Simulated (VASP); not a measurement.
Input of a VASP 6.6.1 run:

Contents of INCAR:

```
SYSTEM = Co
PREC = Accurate
ENCUT = 520
EDIFF = 1E-6
ISMEAR = -1
SIGMA = 0.05
LREAL = .False.
LASPH = .True.
NELM = 150
ALGO = Normal
ISIF = 2
LWAVE = .False.
LCHARG = .False.
ISPIN = 2
MAGMOM = 1.693 1.739 1.739
LORBIT = 11
LMAXMIX = 4
GGA = B5
ALDAX = 1.0
AGGAX = 1.0
AGGAC = 1.0
ALDAC = 0.0
NBANDS = 24
```

KPOINTS

```
Automatic mesh
0
Gamma
  12 12 17
  0 0 0
```

File POSCAR:

```
Co
1.0
    3.8510830963      0.0000000000      0.0000000000
   -1.9255415482      3.3351357934      0.0000000000
    0.0000000000      0.0000000000      2.3762634861
Co
3
Direct
    0.0000000000      0.0000000000      0.0000000000
    0.3333333333      0.6666666667      0.5000000000
    0.6666666667      0.3333333333      0.5000000000
```

Potentials or basis: VASP PAW PBE potentials, release 64 (Co).

Launch:

```sh
$ cat potpaw_PBE.64/Co/POTCAR > POTCAR
$ mpirun -np 1 vasp_std > vasp.out
```

Predict the net moment.

4.69 μB per cell.

Estimate the site moments.

Co +1.52, +1.59 (each value once) μB.

Stress tensor (GPa, compression positive):
```
31.24  0.00  0.00
 0.00 31.24  0.00
 0.00  0.00 29.33
```

Caveat: the cell stands under pressure; the PAW data sets were made with another functional, which shifts forces and pressure a little.

Time and hardware: the BLYP single point behind this (3 atoms in its input) took 2.4 min (wall time) on one MPI rank of Intel Xeon 6975P-C (Granite Rapids). The host was shared with other jobs.
